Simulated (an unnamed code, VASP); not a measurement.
## One calculation of W, two programs

The input INCAR:

```
PREC = Accurate ; ENCUT = 400
EDIFF = 1E-6 ; ISMEAR = 1
SIGMA = 0.1 ; LREAL = F
LASPH = T ; NELM = 120
ALGO = Normal ; ISIF = 2
LWAVE = F ; LCHARG = T
LDIPOL = T ; IDIPOL = 3
DIPOL = 0.5 0.5 0.649 ; GGA = PE
LELF = T ; LVHAR = T
LVACPOTAV = T ; NBANDS = 36
GGA_COMPAT = F ; NELMDL = -8
```

Contents of KPOINTS:

```
regular mesh
0
Gamma
  16 16 1
```

File POSCAR:

```
W
1.0
    3.2288346157      0.0000000000      0.0000000000
    0.0000000000      3.2288346157      0.0000000000
    0.0000000000      0.0000000000     25.1184629483
W
4
Direct
    0.0000000000      0.0000000000      0.5589329883
    0.5000000000      0.5000000000      0.6171276452
    0.0000000000      0.0000000000      0.6831731552
    0.5000000000      0.5000000000      0.7364928438
```

Input for the unnamed code:

```yaml
crystal:
  lattice:
    - [3.2288346157, 0.0, 0.0]
    - [0.0, 3.2288346157, 0.0]
    - [0.0, 0.0, 25.1184629483]
  atoms:
    - { symbol: W, position: [0.0, 0.0, 0.5589329883] }
    - { symbol: W, position: [0.5, 0.5, 0.6171276452] }
    - { symbol: W, position: [0.0, 0.0, 0.6831731552] }
    - { symbol: W, position: [0.5, 0.5, 0.7364928438] }
basis:
  ecutwfc: 420
kpoints:
  mp_grid: { grid: [16, 16, 1] }
hamiltonian:
  xc: pbe
  pseudopotentials: { kind: paw, paw: { folder: soft_1 } }
scf:
  occupations: { method: methfessel_paxton, width: 0.1 }
  n_extra_bands: 8
  max_iter: 160
output:
  forces: true
  eigenvalues: true
  write_density: true
  write_potential: true
  elf: true
  volumetric_format: npy
efield:
  axis: 3
  dipole_correction: true
```

Alike in both runs: task single point; functional PBE; k mesh 16 × 16 × 1; occupations methfessel-paxton of order 1, width 0.1 eV; no spin polarisation.

|  | VASP | unnamed code |
| --- | --- | --- |
| version | VASP 6.6.1 | unnamed code |
| potentials or method | VASP PAW PBE potentials, release 64 (W_sv) | scalar-relativistic, plane waves, PAW |
| plane-wave cutoff (eV) | 400 | 420 |
| valence electrons in the cell | 56 | 56 |

The unnamed code gave:

- gap on the k mesh at the Fermi level (eV): none
- rms of the force components (eV/Å): 0.717

Question: What did VASP give for the same quantities?

Answer: gap on the k mesh at the Fermi level (eV): none; rms of the force components (eV/Å): 0.712.

Atom by atom the forces differ by 0.015 eV/Å (rms over components). A gap of «none» marks a metal or a gap that the smearing closes. The unnamed code's warnings: xc potential rough in thin density.

Neither program's run includes spin-orbit coupling.

Run times:

|  | unnamed code | VASP |
| --- | --- | --- |
| wall time | 17 s | not given |
| run on | 4 threads | 1 core |
| processor | Intel Xeon Platinum 8488C (Sapphire Rapids) | Intel Xeon 8259CL |
| launch command | `dft run input.yaml --threads 4 --pin off --max-ram 10240MiB --backend cpu --events-out ev --progress --plain --runs-dir out` | `mpirun -np 1 vasp_std > vasp.out` |

Each run was timed once on a shared host, so it is rough. A run may also have computed things that aren't shown. The unnamed code was a development build. These times show the scale of the cost.
